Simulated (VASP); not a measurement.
# PaSiRh (P-6m2) in VASP: single point with PBEsol

Aim: the single point of PaSiRh with PBEsol.

Program: VASP 6.6.1. These are calculated values, not measurements. Logs are shortened: lines on timing, memory, paths and dates and some standing lists are left out, and cuts for length are marked.

### Step 1. The cell of the first run

The structure is hexagonal, space group P-6m2 (No. 187). Conventional cell: a = 4.273 Å, b = 4.273 Å, c = 3.398 Å, α = 90.00°, β = 90.00°, γ = 120.00°. Within 3.9 Å of Pa (site symmetry -6m2) lie 6 Rh at 3.00 Å and 6 Si at 3.00 Å and 2 Pa at 3.40 Å. Within 3.4 Å of Rh (site symmetry -6m2) lie 3 Si at 2.47 Å and 6 Pa at 3.00 Å and 2 Rh at 3.40 Å. Within 3.4 Å of Si (site symmetry -6m2) lie 3 Rh at 2.47 Å and 6 Pa at 3.00 Å and 2 Si at 3.40 Å.

### Step 2. Single point, PBEsol, collinear spin

File POSCAR:

```
PaSiRh
1.0
    4.2728136118      0.0000000001      0.0000000000
   -2.1364068060      3.7003651334      0.0000000000
    0.0000000000      0.0000000000      3.3981789131
Pa Rh Si
1 1 1
Direct
    0.0000000000      0.0000000000      0.0000000000
    0.6666666667      0.3333333333      0.5000000000
    0.3333333333      0.6666666667      0.5000000000
```

File INCAR.step1:

```
SYSTEM = PaSiRh
PREC = Accurate ; ENCUT = 520
EDIFF = 1E-6 ; ISMEAR = 0
SIGMA = 0.05 ; LREAL = .False.
LASPH = .True. ; NELM = 150
ALGO = Normal ; ISIF = 2
LWAVE = .False. ; LCHARG = .True.
ISPIN = 2 ; MAGMOM = 0.05 0 0
LMAXMIX = 6 ; GGA = PS
NBANDS = 27
```

File KPOINTS.step1:

```
regular mesh
0
Gamma
  8 8 10
  0 0 0
```

File INCAR.step2:

```
SYSTEM = PaSiRh
PREC = Accurate ; ENCUT = 520
EDIFF = 1E-6 ; ISMEAR = -5
SIGMA = 0.05 ; LREAL = .False.
LASPH = .True. ; NELM = 150
ALGO = Normal ; ISIF = 2
LWAVE = .False. ; LCHARG = .False.
ISPIN = 2 ; MAGMOM = 0.05 0 0
LORBIT = 11 ; LMAXMIX = 6
GGA = PS ; NBANDS = 27
NEDOS = 2001 ; ICHARG = 11
```

File KPOINTS.step2:

```
regular mesh
0
Gamma
  12 12 15
  0 0 0
```

Potentials or basis: VASP PAW PBE potentials, release 64 (Pa, Rh_pv, Si).

Run with:

```
> cat potpaw_PBE.64/Pa/POTCAR potpaw_PBE.64/Rh_pv/POTCAR potpaw_PBE.64/Si/POTCAR > POTCAR
> cp INCAR.step1 INCAR
> cp KPOINTS.step1 KPOINTS
> mpirun -np 1 vasp_std > vasp.out
> cp INCAR.step2 INCAR
> cp KPOINTS.step2 KPOINTS
> mpirun -np 1 vasp_std > vasp.out
```

OUTCAR:

```text
SYSTEM = PaSiRh
   PREC = Accurate
   ENCUT = 520
   EDIFF = 1E-6
   ISMEAR = -5
   LREAL = .False.
   LASPH = .True.
   NELM = 150
   ISIF = 2
   ISPIN = 2
   LORBIT = 11
   GGA = PS
   ICHARG = 11

 ion  position               nearest neighbor table
   1  0.000  0.000  0.000-   2 3.00   3 3.00   2 3.00   3 3.00   2 3.00   2 3.00   3 3.00   3 3.00
                             2 3.00   2 3.00   3 3.00   3 3.00
   2  0.667  0.333  0.500-   3 2.47   3 2.47   3 2.47   1 3.00   1 3.00   1 3.00   1 3.00   1 3.00
                             1 3.00
   3  0.333  0.667  0.500-   2 2.47   2 2.47   2 2.47   1 3.00   1 3.00   1 3.00   1 3.00   1 3.00
                             1 3.00

  LATTYP: Found a hexagonal cell.
 ALAT       =     4.2728136118
 C/A-ratio  =     0.7953023983

  Lattice vectors:

 A1 = (   4.2728136118,   0.0000000001,   0.0000000000)
 A2 = (  -2.1364068060,   3.7003651334,   0.0000000000)
 A3 = (   0.0000000000,   0.0000000000,   3.3981789131)

Analysis of symmetry for initial positions (statically):
=====================================================================
 Subroutine PRICEL returns:
 Original cell was already a primitive cell.

 Routine SETGRP: Setting up the symmetry group for a
 hexagonal supercell.

 Subroutine GETGRP returns: Found 12 space group operations
 (whereof 12 operations were pure point group operations)
 out of a pool of 24 trial point group operations.

The static configuration has the point symmetry D_3h.

Analysis of symmetry for dynamics (positions and initial velocities):
=====================================================================
 Subroutine PRICEL returns:
 Original cell was already a primitive cell.

 Routine SETGRP: Setting up the symmetry group for a
 hexagonal supercell.

 Subroutine GETGRP returns: Found 12 space group operations
 (whereof 12 operations were pure point group operations)
 out of a pool of 24 trial point group operations.

The dynamic configuration has the point symmetry D_3h.

Analysis of structural, dynamic, and magnetic symmetry:
=====================================================================
 Subroutine PRICEL returns:
 Original cell was already a primitive cell.

 Routine SETGRP: Setting up the symmetry group for a
 hexagonal supercell.

 Subroutine GETGRP returns: Found 12 space group operations
 (whereof 12 operations were pure point group operations)
 out of a pool of 24 trial point group operations.

The overall configuration has the point symmetry D_3h.

 Subroutine INISYM returns: Found 12 space group operations
 (whereof 12 operations are pure point group operations),
 and found     1 'primitive' translations

----------------------------------------------------------------------------------------

                                     Primitive cell

  volume of cell :      53.7285

  direct lattice vectors                    reciprocal lattice vectors
     4.272813612  0.000000000  0.000000000     0.234037824  0.135121801  0.000000000
    -2.136406806  3.700365133  0.000000000    -0.000000000  0.270243601  0.000000000
     0.000000000  0.000000000  3.398178913     0.000000000  0.000000000  0.294275265

  length of vectors
     4.272813612  4.272813612  3.398178913     0.270243601  0.270243601  0.294275265

  position of ions in fractional coordinates (direct lattice)
     0.000000000  0.000000000  0.000000000
     0.666666667  0.333333333  0.500000000
     0.333333333  0.666666667  0.500000000

  ion indices of the primitive-cell ions
   primitive index   ion index
                 1           1
                 2           2
                 3           3

----------------------------------------------------------------------------------------

 KPOINTS: regular mesh

Automatic generation of k-mesh.
 Grid dimensions read from file:
 generate k-points for:   12   12   15

 Generating k-lattice:

  Cartesian coordinates                     Fractional coordinates (reciprocal lattice)
     0.019503152  0.011260150  0.000000000     0.083333333  0.000000000  0.000000000
    -0.000000000  0.022520300  0.000000000     0.000000000  0.083333333  0.000000000
     0.000000000  0.000000000  0.019618351     0.000000000  0.000000000  0.066666667

  Length of vectors
     0.022520300  0.022520300  0.019618351

  Shift w.r.t. Gamma in fractional coordinates (k-lattice)
     0.000000000  0.000000000  0.000000000

 TETIRR: Found   2127 inequivalent tetrahedra from    12960

 Subroutine IBZKPT returns following result:
 ===========================================

 Found    152 irreducible k-points:

 Following reciprocal coordinates:
            Coordinates               Weight
  0.000000  0.000000  0.000000      1.000000
  0.083333  0.000000  0.000000      6.000000
  0.166667  0.000000  0.000000      6.000000
  0.250000  0.000000  0.000000      6.000000
  0.333333  0.000000  0.000000      6.000000
  0.416667  0.000000  0.000000      6.000000
[... 16 lines left out ...]
  0.250000  0.000000  0.066667     12.000000
  0.333333  0.000000  0.066667     12.000000
 [... further k-points ...]
   k-points           NKPTS =    152   k-points in BZ     NKDIM =    152   number of bands    NBANDS=     27
   number of dos      NEDOS =   2001   number of ions     NIONS =      3
   total plane-waves  NPLWV =  28672
   dimension x,y,z NGX =    32 NGY =   32 NGZ =   28
   dimension x,y,z NGXF=    64 NGYF=   64 NGZF=   56
   ions per type =               1   1   1
   NGX,Y,Z   is equivalent  to a cutoff of  12.45, 12.45, 13.70 a.u.
   NGXF,Y,Z  is equivalent  to a cutoff of  24.90, 24.90, 27.40 a.u.
 SYSTEM =  PaSiRh
   PREC   = accura    normal or accurate (medium, high low for compatibility)
   ISTART =      0    job   : 0-new  1-cont  2-samecut
   ICHARG =     11    charge: 1-file 2-atom 10-const
   ISPIN  =      2    spin polarized calculation?
   LNONCOLLINEAR =      F non collinear calculations
   LSORBIT =      F    spin-orbit coupling
   LASPH  =      T    aspherical Exc in radial PAW
   ENCUT  =  520.0 eV  38.22 Ry    6.18 a.u.   7.94  7.94  6.32*2*pi/ulx,y,z
   NELM   =    150;   NELMIN=  2; NELMDL=  0     # of ELM steps
   EDIFF  = 0.1E-05   stopping-criterion for ELM
   LREAL  =      F    real-space projection
   EDIFFG = 0.1E-04   stopping-criterion for IOM
   NSW    =      0    number of steps for IOM
   IBRION =     -1    ionic relax: 0-MD 1-quasi-New 2-CG
   NFREE  =      0    steps in history (QN), initial steepest desc. (CG)
   ISIF   =      2    stress and relaxation
   ISYM   =      2    0-nonsym 1-usesym 2-fastsym
   POTIM  = 0.5000    time-step for ionic-motion
   TEBEG  =    0.0;   TEEND  =   0.0 temperature during run
   PSTRESS=    0.0 pullay stress
   NELECT =      32.0000    total number of electrons
   NUPDOWN=      -1.0000    fix difference up-down
   EMIN   =  10.00;   EMAX   =-10.00  energy-range for DOS
   EFERMI =   0.00;   METHOD = LEGACY
   ISMEAR =    -5;   SIGMA  =   0.05  broadening in eV -4-tet -1-fermi 0-gaus
   EFERMI_NEDOS =   21; number of points for ismear=-14 and -15
   IALGO  =     38    algorithm
   IMIX   =      4    mixing-type and parameters
     AMIX     =   0.40;   BMIX     =  1.00
     AMIX_MAG =   1.60;   BMIX_MAG =  1.00
  volume/ion in A,a.u.               =      17.91       120.86
  Fermi-wavevector in a.u.,A,eV,Ry     =   1.377389  2.602888 25.812974  1.897200
  Thomas-Fermi vector in A             =   2.502547
   LORBIT       =     11    0 simple, 1 ext, 2 COOP (PROOUT), +10 PAW based schemes
   GGA     = PS    functional components
   LHFCALC =     F    Hartree Fock is set to
   AEXX    =    0.0000 exact exchange contribution
   IVDW    =     0    specifies the selected vdW correction
   LEPSILON=     F    determine dielectric tensor
   LRPA    =     F    only Hartree local field effects (RPA)
 spin polarized calculation
 Fermi weights with tetrahedron method with Bloechl corrections
  energy-cutoff  :      520.00
  volume of cell :       53.73
 maximum number of plane-waves:      1470
 NGX is ok and might be reduce to    32

 number of electron      32.0000001 magnetization      -0.0000026

 Free energy of the ion-electron system (eV)
  ---------------------------------------------------
  ext. energy  EPLUGINS =         0.00000000
  ---------------------------------------------------
  free energy    TOTEN  =       -26.86488445 eV

  energy without entropy =      -26.86488445  energy(sigma->0) =      -26.86488445

 E-fermi :  11.4527     XC(G=0): -12.3931

 val. band max:       11.4476524896   @ k =   0.4167   0.0833   0.0667
 cond. band min:      11.4408550113   @ k =   0.1667   0.0833   0.4667
 fundamental gap:     -0.0067974783
 Fermi energy:        11.4527051194

 spin component 1

 k-point     1 :       0.0000    0.0000    0.0000
  band No.  band energies     occupation
      1     -35.0269      1.00000
      2     -35.0269      1.00000
      3     -34.8868      1.00000
      4     -30.5530      1.00000
      5      -6.9938      1.00000
      6      -6.9938      1.00000
[... 19 lines left out ...]
     26      16.2040      0.00000
     27      16.2918      0.00000

 k-point     2 :       0.0833    0.0000    0.0000
  band No.  band energies     occupation
      1     -35.0275      1.00000
      2     -35.0270      1.00000
      3     -34.8868      1.00000
      4     -30.5515      1.00000
      5      -7.0301      1.00000
      6      -6.9985      1.00000
[... 652 lines left out ...]
 k-point    24 :       0.3333    0.0000    0.0667
  band No.  band energies     occupation
      1     -35.0332      1.00000
      2     -35.0275      1.00000
      3     -34.8879      1.00000
      4     -30.5321      1.00000
      5      -7.3528      1.00000
      6      -7.0374      1.00000
[... 19 lines left out ...]
     26      15.6002      0.00000
     27      17.1373      0.00000

 [... further k-points ...]

 spin component 2

 k-point     1 :       0.0000    0.0000    0.0000
  band No.  band energies     occupation
      1     -35.0269      1.00000
      2     -35.0269      1.00000
      3     -34.8868      1.00000
      4     -30.5529      1.00000
      5      -6.9938      1.00000
      6      -6.9938      1.00000
[... 19 lines left out ...]
     26      16.2040      0.00000
     27      16.2918      0.00000

 k-point     2 :       0.0833    0.0000    0.0000
  band No.  band energies     occupation
      1     -35.0275      1.00000
      2     -35.0270      1.00000
      3     -34.8868      1.00000
      4     -30.5515      1.00000
      5      -7.0300      1.00000
      6      -6.9985      1.00000
[... 652 lines left out ...]
 k-point    24 :       0.3333    0.0000    0.0667
  band No.  band energies     occupation
      1     -35.0332      1.00000
      2     -35.0275      1.00000
      3     -34.8879      1.00000
      4     -30.5321      1.00000
      5      -7.3527      1.00000
      6      -7.0374      1.00000
[... 19 lines left out ...]
     26      15.6002      0.00000
     27      17.1361      0.00000

 [... further k-points ...]

------------------------ aborting loop because EDIFF is reached ----------------------------------------

  FORCE on cell =-STRESS in cart. coord.  units (eV):
  Direction    XX          YY          ZZ          XY          YZ          ZX
  --------------------------------------------------------------------------------------
  -------------------------------------------------------------------------------------
  Total        0.0641069      0.0641069      0.0733266     -0.0000000      0.0000000      0.0000000
  in kB        1.9116608      1.9116608      2.1865909     -0.0000000      0.0000000      0.0000000
  external PRESSURE =       2.0033042 kB  Pullay stress =       0.0000000 kB

 VOLUME and BASIS-vectors are now :
 -----------------------------------------------------------------------------
  energy-cutoff  :      520.00
  volume of cell :       53.73
      direct lattice vectors                 reciprocal lattice vectors
     4.272813612  0.000000000  0.000000000     0.234037824  0.135121801  0.000000000
    -2.136406806  3.700365133  0.000000000    -0.000000000  0.270243601  0.000000000
     0.000000000  0.000000000  3.398178913     0.000000000  0.000000000  0.294275265

 POSITION                                       TOTAL-FORCE (eV/Angst)
 -----------------------------------------------------------------------------------
      0.00000      0.00000      0.00000         0.000000     -0.000000      0.000000
      2.13641      1.23346      1.69909        -0.000000      0.000000      0.000000
     -0.00000      2.46691      1.69909         0.000000     -0.000000      0.000000
 -----------------------------------------------------------------------------------
    total drift:                               -0.005541      0.003199      0.000000

  FREE ENERGIE OF THE ION-ELECTRON SYSTEM (eV)
  ---------------------------------------------------
  free  energy   TOTEN  =       -26.8648844488 eV

  energy  without entropy=      -26.8648844488  energy(sigma->0) =      -26.86488445

 total charge

# of ion       s       p       d       f       tot
--------------------------------------------------
    1        2.186   5.944   1.378   1.269  10.777
    2        0.457   6.306   7.237   0.000  13.999
    3        0.776   0.906   0.000   0.000   1.682
--------------------------------------------------
tot          3.419  13.156   8.614   1.269  26.458

 magnetization (x)

# of ion       s       p       d       f       tot
--------------------------------------------------
    1        0.000   0.000   0.000   0.000   0.000
    2       -0.000  -0.000  -0.000   0.000  -0.000
    3        0.000  -0.000   0.000   0.000  -0.000
--------------------------------------------------
tot          0.000   0.000  -0.000   0.000   0.000
```

Run time: 4 min. Hardware: 1 thread of Intel Xeon 6975P-C (Granite Rapids), shared host; peak memory 0.47 GiB.

Results:

```yaml
Net_moment: 0.00 μB per cell
Valence_electrons_inside_the_program's_atomic_spheres: Pa 10.78; Rh 14.00; Si 1.68
```

Caveat: the PAW data sets were made with another functional, which shifts forces and pressure a little; spin-orbit coupling is left out, which moves the levels of the heavy elements.
